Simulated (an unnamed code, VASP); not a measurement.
# One calculation of GaAs, two programs

```
Ga As
1.0
    -0.10505    2.84136    2.84136
     2.84136   -0.10505    2.84136
     2.84136    2.84136   -0.10505
Ga As
1 1
Direct
  0.99782 0.99782 0.99782
  0.25218 0.25218 0.25218
```

Change from the starting cell: epitaxial_111 strain +4.0%.

Alike in both runs: task single point; functional PBE; k mesh 8 × 8 × 8; occupations fermi-dirac, width 0.02 eV; no spin polarisation.

```csv
,VASP,unnamed code
version,VASP 6.6.1,unnamed code
potentials or method,"VASP PAW PBE potentials, release 64 (Ga_d, As)","plane waves, PAW"
plane-wave cutoff (eV),520,420
valence electrons in the cell,18,28
```

```csv
,VASP,unnamed code,unnamed code less VASP
pressure (GPa),-0.9,-1.1,-0.15
"traceless stress, the component that is largest in VASP (GPa)",1.80,1.80,-0.002
rms of the force components (eV/Å),0.033,0.031,-0.0013
```

Atom by atom the forces differ by 0.001 eV/Å (rms over components). VASP's potentials hold 18 valence electrons a cell and the unnamed code's 28, so a difference there can come from the potentials and not from the codes.

Run times:

- unnamed code: 2 s of wall time on 2 threads of an AMD EPYC 7R13 (Zen 3), started by `dft run input.yaml --threads 2 --pin off --max-ram 29491MiB --backend cpu --events-out ev --progress --plain --runs-dir out`.

Each run was timed once on a host shared with other jobs, which can slow it. A time includes anything else that the run computed. The unnamed code was a development build.
